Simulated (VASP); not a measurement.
A run of VASP 6.6.1 is set up as follows.

INCAR

```
SYSTEM = Si2Mo
  ALGO = Normal
  EDIFF = 1E-7
  ENCUT = 520
  GGA = PS
  ISIF = 2
  ISMEAR = -1
  LASPH = .True.
  LCHARG = .True.
  LELF = .True.
  LREAL = .False.
  LVHAR = .True.
  LWAVE = .False.
  NBANDS = 18
  NELM = 100
  PREC = Accurate
  SIGMA = 0.1
```

KPOINTS

```
k-points
0
Gamma
  15 15 15
  0 0 0
```

The input POSCAR:

```
Si2Mo
1.0
   -1.5865539861      1.5865539861      3.8974690266
    1.5865539861     -1.5865539861      3.8974690266
    1.5865539861      1.5865539861     -3.8974690266
Si Mo
2 1
Direct
    0.3330000000      0.3330000000      0.0000000000
    0.6670000000      0.6670000000      0.0000000000
    0.0000000000      0.0000000000      0.0000000000
```

Potentials or basis: VASP PAW PBE potentials, release 64 (Si, Mo_sv).

Launch:

```console
$ cat potpaw_PBE.64/Si/POTCAR potpaw_PBE.64/Mo_sv/POTCAR > POTCAR
$ mpirun -np 1 vasp_std > vasp.out
```

Question: What does it give for the pressure?

Answer: 3.3 GPa.

Question: What does it give for the band gap on the k mesh?

Answer: Zero (bands 11 and 12 overlap by 1.01 eV).

Question: Estimate the largest force.

Answer: 0.281 eV/Å.

Stress tensor (GPa, compression positive):
```
3.48 0.00 0.00
0.00 3.48 0.00
0.00 0.00 3.05
```

Caveat: the cell stands under pressure; the PAW data sets were made with another functional, which shifts forces and pressure a little.

Run time: the PBEsol single point behind this (3 atoms in its input) needed 2.8 min of wall time on one MPI rank of AMD EPYC 9R45 (Zen 5). The host was shared with other jobs.
